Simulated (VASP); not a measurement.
# H in VASP: single point with PBE

Aim: the single point of H with PBE.

Everything below comes from runs of VASP 6.6.1. Logs are shortened: lines on timing, memory, paths and dates and some standing lists are left out, and cuts for length are marked.

### 1 The cell of the first run

The cell holds a sheet with vacuum, 2 atoms: a = 1.398 Å, b = 1.398 Å, c = 26.089 Å, α = 90.00°, β = 90.00°, γ = 120.00°.

The cell was generated, and may not be a known phase.

### 2 Single point, PBE

INCAR reads:

```
PREC = Accurate ; ENCUT = 400
EDIFF = 1E-6 ; ISMEAR = 0
SIGMA = 0.1 ; LREAL = False
LASPH = True ; NELM = 120
ALGO = Normal ; ISIF = 2
LWAVE = False ; LCHARG = False
LDIPOL = True ; IDIPOL = 3
DIPOL = 0.5 0.5 0.287 ; GGA = PE
NBANDS = 8 ; GGA_COMPAT = False
NELMDL = -8
```

KPOINTS reads:

```
regular mesh
0
Gamma
  48 48 1
```

POSCAR reads:

```
H
1.0
    1.3981459467     -0.0000001652      0.0000000000
   -0.6990728303      1.2108299906      0.0000000000
    0.0000000000      0.0000000000     26.0892002620
H
2
Direct
    0.3333333333      0.6666666667      0.2540850511
    0.6666666667      0.3333333333      0.3208654974
```

Potentials or basis: VASP PAW PBE potentials, release 64 (H).

Started as:

```sh
$ cat potpaw_PBE.64/H/POTCAR > POTCAR
$ mpirun -np 1 vasp_std > vasp.out
```

OUTCAR:

```text
PREC = Accurate
   ENCUT = 400
   EDIFF = 1E-6
   ISMEAR = 0
   LREAL = False
   LASPH = True
   NELM = 120
   ISIF = 2
   GGA = PE
   NELMDL = -8

 ion  position               nearest neighbor table
   1  0.333  0.667  0.254-
   2  0.667  0.333  0.321-

  LATTYP: Found a hexagonal cell.
 ALAT       =     1.3981459467
 C/A-ratio  =    18.6598547337

  Lattice vectors:

 A1 = (   1.3981459467,  -0.0000001652,   0.0000000000)
 A2 = (  -0.6990728303,   1.2108299906,   0.0000000000)
 A3 = (   0.0000000000,   0.0000000000,  26.0892002620)

Analysis of symmetry for initial positions (statically):
=====================================================================
 Subroutine PRICEL returns:
 Original cell was already a primitive cell.

 Routine SETGRP: Setting up the symmetry group for a
 hexagonal supercell.

 Subroutine GETGRP returns: Found 12 space group operations
 (whereof  6 operations were pure point group operations)
 out of a pool of 24 trial point group operations.

The static configuration has the point symmetry C_3v.
 The point group associated with its full space group is D_3d.

Analysis of symmetry for dynamics (positions and initial velocities):
=====================================================================
 Subroutine PRICEL returns:
 Original cell was already a primitive cell.

 Routine SETGRP: Setting up the symmetry group for a
 hexagonal supercell.

 Subroutine GETGRP returns: Found 12 space group operations
 (whereof  6 operations were pure point group operations)
 out of a pool of 24 trial point group operations.

The dynamic configuration has the point symmetry C_3v.
 The point group associated with its full space group is D_3d.

 Subroutine INISYM returns: Found 12 space group operations
 (whereof  6 operations are pure point group operations),
 and found     1 'primitive' translations

----------------------------------------------------------------------------------------

                                     Primitive cell

  volume of cell :      44.1668

  direct lattice vectors                    reciprocal lattice vectors
     1.398145947 -0.000000165  0.000000000     0.715232963  0.412939831  0.000000000
    -0.699072830  1.210829991  0.000000000     0.000000098  0.825879831  0.000000000
     0.000000000  0.000000000 26.089200262     0.000000000  0.000000000  0.038330037

  length of vectors
     1.398145947  1.398145947 26.089200262     0.825879831  0.825879831  0.038330037

  position of ions in fractional coordinates (direct lattice)
     0.333333333  0.666666667  0.254085051
     0.666666667  0.333333333  0.320865497

  ion indices of the primitive-cell ions
   primitive index   ion index
                 1           1
                 2           2

----------------------------------------------------------------------------------------

 KPOINTS: regular mesh

Automatic generation of k-mesh.
 Grid dimensions read from file:
 generate k-points for:   48   48    1

 Generating k-lattice:

  Cartesian coordinates                     Fractional coordinates (reciprocal lattice)
     0.014900687  0.008602913  0.000000000     0.020833333  0.000000000  0.000000000
     0.000000002  0.017205830  0.000000000     0.000000000  0.020833333  0.000000000
     0.000000000  0.000000000  0.038330037     0.000000000  0.000000000  1.000000000

  Length of vectors
     0.017205830  0.017205830  0.038330037

  Shift w.r.t. Gamma in fractional coordinates (k-lattice)
     0.000000000  0.000000000  0.000000000

 Subroutine IBZKPT returns following result:
 ===========================================

 Found    217 irreducible k-points:

 Following reciprocal coordinates:
            Coordinates               Weight
  0.000000  0.000000  0.000000      1.000000
  0.020833  0.000000  0.000000      6.000000
  0.041667  0.000000  0.000000      6.000000
  0.062500  0.000000  0.000000      6.000000
  0.083333  0.000000  0.000000      6.000000
  0.104167  0.000000  0.000000      6.000000
[... 16 lines left out ...]
  0.458333  0.000000  0.000000      6.000000
  0.479167  0.000000  0.000000      6.000000
 [... further k-points ...]
   k-points           NKPTS =    217   k-points in BZ     NKDIM =    217   number of bands    NBANDS=      8
   number of dos      NEDOS =    301   number of ions     NIONS =      2
   total plane-waves  NPLWV =  18000
   dimension x,y,z NGX =    10 NGY =   10 NGZ =  180
   dimension x,y,z NGXF=    20 NGYF=   20 NGZF=  360
   ions per type =               2
   NGX,Y,Z   is equivalent  to a cutoff of  11.89, 11.89, 11.47 a.u.
   NGXF,Y,Z  is equivalent  to a cutoff of  23.78, 23.78, 22.94 a.u.
 SYSTEM =  unknown system
   PREC   = accura    normal or accurate (medium, high low for compatibility)
   ISTART =      0    job   : 0-new  1-cont  2-samecut
   ICHARG =      2    charge: 1-file 2-atom 10-const
   ISPIN  =      1    spin polarized calculation?
   LNONCOLLINEAR =      F non collinear calculations
   LSORBIT =      F    spin-orbit coupling
   LASPH  =      T    aspherical Exc in radial PAW
   ENCUT  =  400.0 eV  29.40 Ry    5.42 a.u.   2.28  2.28 42.54*2*pi/ulx,y,z
   NELM   =    120;   NELMIN=  2; NELMDL= -8     # of ELM steps
   EDIFF  = 0.1E-05   stopping-criterion for ELM
   LREAL  =      F    real-space projection
   EDIFFG = 0.1E-04   stopping-criterion for IOM
   NSW    =      0    number of steps for IOM
   IBRION =     -1    ionic relax: 0-MD 1-quasi-New 2-CG
   NFREE  =      0    steps in history (QN), initial steepest desc. (CG)
   ISIF   =      2    stress and relaxation
   ISYM   =      2    0-nonsym 1-usesym 2-fastsym
   POTIM  = 0.5000    time-step for ionic-motion
   TEBEG  =    0.0;   TEEND  =   0.0 temperature during run
   PSTRESS=    0.0 pullay stress
   NELECT =       2.0000    total number of electrons
   NUPDOWN=      -1.0000    fix difference up-down
   EMIN   =  10.00;   EMAX   =-10.00  energy-range for DOS
   EFERMI =   0.00;   METHOD = LEGACY
   ISMEAR =     0;   SIGMA  =   0.10  broadening in eV -4-tet -1-fermi 0-gaus
   EFERMI_NEDOS =   21; number of points for ismear=-14 and -15
   IALGO  =     38    algorithm
   IMIX   =      4    mixing-type and parameters
     AMIX     =   0.40;   BMIX     =  1.00
     AMIX_MAG =   1.60;   BMIX_MAG =  1.00
  volume/ion in A,a.u.               =      22.08       149.03
  Fermi-wavevector in a.u.,A,eV,Ry     =   0.583516  1.102685  4.632659  0.340491
  Thomas-Fermi vector in A             =   1.628847
   LORBIT       =      0    0 simple, 1 ext, 2 COOP (PROOUT), +10 PAW based schemes
   GGA     = PE    functional components
   LHFCALC =     F    Hartree Fock is set to
   AEXX    =    0.0000 exact exchange contribution
   IVDW    =     0    specifies the selected vdW correction
   LEPSILON=     F    determine dielectric tensor
   LRPA    =     F    only Hartree local field effects (RPA)
 non-spin polarized calculation
 Gauss-broadening in eV      SIGMA  =   0.10
  energy-cutoff  :      400.00
  volume of cell :       44.17
 maximum number of plane-waves:       830
 NGX is ok and might be reduce to    10

 dipolmoment           0.000000      0.000000     -0.000003 electrons x Angstroem

 number of electron       2.0000000 magnetization

 dipolmoment           0.000000      0.000000      0.000002 electrons x Angstroem

 Free energy of the ion-electron system (eV)
  ---------------------------------------------------
  ext. energy  EPLUGINS =         0.00000000
  ---------------------------------------------------
  free energy    TOTEN  =        -4.83898414 eV

  energy without entropy =       -4.83791943  energy(sigma->0) =       -4.83845178

 E-fermi :  -2.3017     XC(G=0):  -1.9847

 val. band max:       -2.3202048337   @ k =   0.3958   0.0000   0.0000
 cond. band min:      -2.2956499989   @ k =   0.3333   0.1042   0.0000
 fundamental gap:      0.0245548348
 Fermi energy:        -2.3016646298

 k-point     1 :       0.0000    0.0000    0.0000
  band No.  band energies     occupation
      1     -17.7039      2.00000
      2     -14.0560      2.00000
      3      -1.0924      0.00000
      4       0.3785      0.00000
      5       0.7990      0.00000
      6       1.2333      0.00000
      7       1.4873      0.00000
      8       2.4647      0.00000

 k-point     2 :       0.0208    0.0000    0.0000
  band No.  band energies     occupation
      1     -17.6603      2.00000
      2     -14.0127      2.00000
      3      -1.0479      0.00000
      4       0.4230      0.00000
      5       0.8436      0.00000
      6       1.2778      0.00000
      7       1.5318      0.00000
      8       2.5092      0.00000

 k-point     3 :       0.0417    0.0000    0.0000
  band No.  band energies     occupation
      1     -17.5300      2.00000
      2     -13.8833      2.00000
      3      -0.9143      0.00000
      4       0.5563      0.00000
      5       0.9771      0.00000
      6       1.4113      0.00000
      7       1.6654      0.00000
      8       2.6427      0.00000
[... 210 lines left out ...]
 k-point    23 :       0.4583    0.0000    0.0000
  band No.  band energies     occupation
      1       2.3198      0.00000
      2       4.9318      0.00000
      3      14.5175      0.00000
      4      17.3148      0.00000
      5      20.4485      0.00000
      6      22.0289      0.00000
      7      22.3509      0.00000
      8      22.8094      0.00000

 k-point    24 :       0.4792    0.0000    0.0000
  band No.  band energies     occupation
      1       3.6220      0.00000
      2       5.5630      0.00000
      3      13.5787      0.00000
      4      15.9236      0.00000
      5      22.4458      0.00000
      6      23.9822      0.00000
      7      24.3545      0.00000
      8      24.7993      0.00000

 [... further k-points ...]

------------------------ aborting loop because EDIFF is reached ----------------------------------------

 vacuum level on the upper side and lower side of the slab       (xc-potential included)        -0.013        -0.014

  FORCE on cell =-STRESS in cart. coord.  units (eV):
  Direction    XX          YY          ZZ          XY          YZ          ZX
  --------------------------------------------------------------------------------------
  -------------------------------------------------------------------------------------
  Total       -0.2949403     -0.2949403      0.5120191      0.0000000     -0.0000000     -0.0000000
  in kB      -10.6991249    -10.6991249     18.5737822      0.0000000     -0.0000000     -0.0000000
  external PRESSURE =      -0.9414892 kB  Pullay stress =       0.0000000 kB

 VOLUME and BASIS-vectors are now :
 -----------------------------------------------------------------------------
  energy-cutoff  :      400.00
  volume of cell :       44.17
      direct lattice vectors                 reciprocal lattice vectors
     1.398145947 -0.000000165  0.000000000     0.715232963  0.412939831  0.000000000
    -0.699072830  1.210829991  0.000000000     0.000000098  0.825879831  0.000000000
     0.000000000  0.000000000 26.089200262     0.000000000  0.000000000  0.038330037

 POSITION                                       TOTAL-FORCE (eV/Angst)
 -----------------------------------------------------------------------------------
      0.00000      0.80722      6.62888        -0.000000      0.000000     -0.342438
      0.69907      0.40361      8.37112         0.000000      0.000000      0.342438
 -----------------------------------------------------------------------------------
    total drift:                               -0.000000     -0.000000      0.000017

  FREE ENERGIE OF THE ION-ELECTRON SYSTEM (eV)
  ---------------------------------------------------
  free  energy   TOTEN  =        -4.8389841391 eV

  energy  without entropy=       -4.8379194268  energy(sigma->0) =       -4.83845178

 vacuum level on the upper side and lower side of the slab         0.819         0.819
```

Wall time 1.7 min (1 thread of Intel Xeon Platinum 8259CL at 2.50GHz (Skylake/Cascade Lake), shared host); peak memory 0.16 GiB.

What came out:

```yaml
Free_energy: -4.8390 eV
Largest_force: 0.342 eV/Å
Band_gap_on_the_k_mesh: zero (bands 1 and 2 overlap by 24.21 eV)
```

Forces in eV/Å, atoms in the order of the input:
```
H    0.000  0.000 -0.342
H    0.000  0.000  0.342
```

The gap in the log of VASP goes by the Fermi energy; the results here count the filled bands.